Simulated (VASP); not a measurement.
**Hg2SO: single point with PBEsol**

Crystal: Hg2SO.

```
CELL_PARAMETERS angstrom
7.94262 0.00000 0.00000
0.00000 7.94262 0.00000
0.00000 0.00000 5.39937
ATOMIC_POSITIONS crystal
O 0.99865 0.98569 0.99958
O 0.99361 0.50798 0.99420
O 0.51704 0.98427 0.98008
O 0.48635 0.48680 0.03378
Hg 0.99960 0.25308 0.79838
Hg 0.25099 0.99266 0.21277
Hg 0.98310 0.74255 0.77617
Hg 0.24572 0.50006 0.24015
Hg 0.48245 0.25207 0.79763
Hg 0.76018 0.03392 0.19708
Hg 0.51342 0.74178 0.80282
Hg 0.75809 0.48026 0.21435
S 0.24389 0.26250 0.52096
S 0.27518 0.74056 0.51422
S 0.72449 0.24685 0.49229
S 0.75889 0.75562 0.43392
```

```
Program             : VASP 6.6.1
Task                : single point
Functional          : PBEsol
Potentials or basis : VASP PAW PBE potentials, release 64 (O, Hg, S)
Cutoff              : 520 eV
k mesh              : 2 × 2 × 2
Occupations         : fermi-dirac, width 0.086 eV
Spin                : no spin polarisation
```

| Quantity | Value |
| --- | --- |
| Pressure | 0.6 GPa |
| Largest force | 1.502 eV/Å |

Forces in eV/Å, atoms in the order of the input:
```
O    0.572  0.452 -0.331
O    0.452 -0.507  0.134
O   -0.472  0.877  0.473
O    0.554  0.145 -0.786
Hg  -0.466 -0.236 -0.087
Hg   0.179 -0.054  0.198
Hg   0.036  0.260 -0.650
Hg  -0.377  0.264 -0.610
Hg   0.344 -0.128  0.578
Hg  -0.126 -0.801 -0.316
Hg   0.494 -0.637 -0.114
Hg  -0.243  0.545  0.003
S   -0.497 -1.253 -0.663
S   -0.910  0.877 -0.029
S    0.507  0.274  1.277
S   -0.048 -0.079  0.924
```

Stress tensor (GPa, compression positive):
```
-0.36  0.01 -0.43
 0.01  1.43  0.64
-0.43  0.64  0.69
```

Levels at points of the mesh, in eV from the Fermi level:
| k point | band 68 | band 69 | band 70 | band 71 | band 72 | band 73 | band 74 | band 75 | band 76 | band 77 |
| --- | --- | --- | --- | --- | --- | --- | --- | --- | --- | --- |
| (0.00, 0.00, 0.00) | -1.32 | -0.50 | -0.45 | -0.14 | -0.11 | -0.07 | 2.05 | 2.24 | 2.50 | 2.70 |
| (0.50, 0.00, 0.00) | -1.21 | -0.74 | -0.55 | -0.26 | -0.17 | 0.61 | 0.68 | 2.64 | 2.66 | 2.91 |
| (0.00, 0.50, 0.00) | -1.25 | -0.82 | -0.66 | -0.29 | -0.21 | 0.60 | 0.76 | 2.49 | 2.80 | 2.92 |
| (0.50, 0.50, 0.00) | -0.99 | -0.94 | -0.88 | -0.87 | -0.74 | 1.19 | 1.37 | 1.57 | 1.63 | 3.37 |
| (0.00, 0.00, 0.50) | -0.80 | -0.69 | -0.60 | -0.45 | -0.40 | 0.65 | 0.82 | 1.77 | 2.08 | 2.67 |
| (0.50, 0.00, 0.50) | -1.18 | -0.85 | -0.70 | -0.60 | -0.38 | 1.31 | 1.62 | 1.77 | 2.46 | 2.59 |
| (0.00, 0.50, 0.50) | -1.11 | -0.88 | -0.71 | -0.66 | -0.42 | 1.35 | 1.65 | 1.93 | 2.14 | 2.39 |
| (0.50, 0.50, 0.50) | -0.94 | -0.83 | -0.77 | -0.70 | -0.67 | 1.62 | 1.94 | 2.19 | 2.31 | 2.73 |

Run time: 6.2 min on 1 thread of Intel Xeon 6975P-C, on a shared host, peak memory 0.45 GiB.

Caveat: the k points lie up to 0.58 Å⁻¹ apart; the PAW data sets were made with another functional, which shifts forces and pressure a little; spin-orbit coupling is left out, which moves the levels of the heavy elements.
